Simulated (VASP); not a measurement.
# AlGa3N4: relaxation of the atoms with PBEsol

AlGa3N4:

```xyz
8
Lattice="4.3764 0.0000 0.0000 0.0000 4.3764 0.0000 0.0000 0.0000 4.3764" Properties=species:S:1:pos:R:3 pbc="T T T"
Al    0.0000    0.0000    0.0000
Ga    2.1882    2.1882    0.0000
Ga    2.1882    0.0000    2.1882
Ga    0.0000    2.1882    2.1882
N     3.3043    3.3043    1.0721
N     3.3043    1.0721    3.3043
N     1.0721    3.3043    3.3043
N     1.0721    1.0721    1.0721
```

```json
{"Program": "VASP 6.6.1", "Task": "relaxation of the atoms", "Functional": "PBEsol", "Potentials or basis": "VASP PAW PBE potentials, release 64 (Al, Ga_d, N)", "Cutoff": "520 eV", "k mesh": "6 × 6 × 6", "Occupations": "gaussian, width 0.02 eV", "Spin": "no spin polarisation", "Dipole correction": "no", "Further INCAR settings": "ALGO = Normal; EDIFF = 1e-06; IBRION = 2; EDIFFG = -0.01; NSW = 50"}
```

* Pressure after relaxing: 13.3 GPa
* Band gap on the k mesh: 2.74 eV

Final structure:
```
Al Ga N
1.0
     4.37643    0.00000    0.00000
     0.00000    4.37643    0.00000
     0.00000    0.00000    4.37643
Al Ga N
1 3 4
Direct
  0.00000 0.00000 0.00000
  0.50000 0.50000 0.00000
  0.50000 0.00000 0.50000
  0.00000 0.50000 0.50000
  0.75503 0.75503 0.24497
  0.75503 0.24497 0.75503
  0.24497 0.75503 0.75503
  0.24497 0.24497 0.24497
```

Levels at points of the mesh, in eV from the valence-band top:
| k point | band 27 | band 28 | band 29 | band 30 | band 31 | band 32 | band 33 | band 34 | band 35 | band 36 |
| --- | --- | --- | --- | --- | --- | --- | --- | --- | --- | --- |
| (0.00, 0.00, 0.00) | -2.65 | -2.65 | 0.00 | 0.00 | 0.00 | 2.74 | 3.37 | 3.37 | 3.37 | 6.80 |
| (0.50, 0.00, 0.00) | -2.85 | -1.60 | -1.60 | -1.27 | -1.27 | 5.10 | 5.20 | 6.28 | 6.28 | 8.17 |
| (0.50, 0.50, 0.00) | -3.23 | -1.06 | -1.00 | -1.00 | -0.66 | 7.11 | 7.36 | 7.36 | 7.45 | 7.57 |
| (0.50, 0.50, 0.50) | -0.81 | -0.81 | -0.72 | -0.72 | -0.72 | 5.40 | 5.40 | 5.40 | 6.63 | 9.25 |

Run time: 62 s on 1 thread of AMD EPYC 7R13 Processor (Zen 3) (shared host), peak memory 0.19 GiB.

Caveat: the PAW data sets were made with another functional, which shifts forces and pressure a little.
